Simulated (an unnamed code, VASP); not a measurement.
## Two plane-wave programs on Ca

```
Ca
1.0
     3.85917    0.00000    0.00000
    -1.92958    3.34214    0.00000
     0.00000    0.00000    9.43996
Ca
3
Direct
  0.00000 0.00000 0.00000
  0.33333 0.66667 0.33333
  0.66667 0.33333 0.66667
```

Alike in both runs: functional PBEsol; k mesh 12 × 12 × 6; occupations gaussian, width 0.1 eV; no spin polarisation.

The unnamed code relaxed the structure, and its values are those at the end. VASP's run is a single point on that final structure, the one shown.

|  | VASP | unnamed code |
| --- | --- | --- |
| version | VASP 6.6.1 | unnamed code |
| potentials or method | VASP PAW PBE potentials, release 64 (Ca_sv) | scalar-relativistic, plane waves, PAW |
| plane-wave cutoff (eV) | 520 | 420 |
| valence electrons in the cell | 30 | 30 |

|  | VASP | unnamed code | unnamed code less VASP |
| --- | --- | --- | --- |
| gap on the k mesh at the Fermi level (eV) | none | none | - |
| pressure (GPa) | 0.0 | 0.0 | -0.01 |

VASP's potentials were made for PBE, not for PBEsol. A gap of «none» marks a metal or a gap that the smearing closes. The functional is the same, so the differences come from potentials, cutoffs and numerics.

How long it took:

|  | unnamed code | VASP |
| --- | --- | --- |
| wall time | 10 s | not given |
| run on | 1 thread | 1 core |
| processor | AMD EPYC 9R45 (Zen 5) | virtual AMD Turin |
| launch command | `dft run input.yaml --threads 1 --pin off --max-ram 2560MiB --backend cpu --events-out ev --progress --plain --runs-dir out` | `mpirun -np 1 vasp_std > vasp.out` |

Each run was timed once on a shared host, so it is rough. The unnamed code's time covers its whole relaxation, of 4 steps. The unnamed code was a development build.
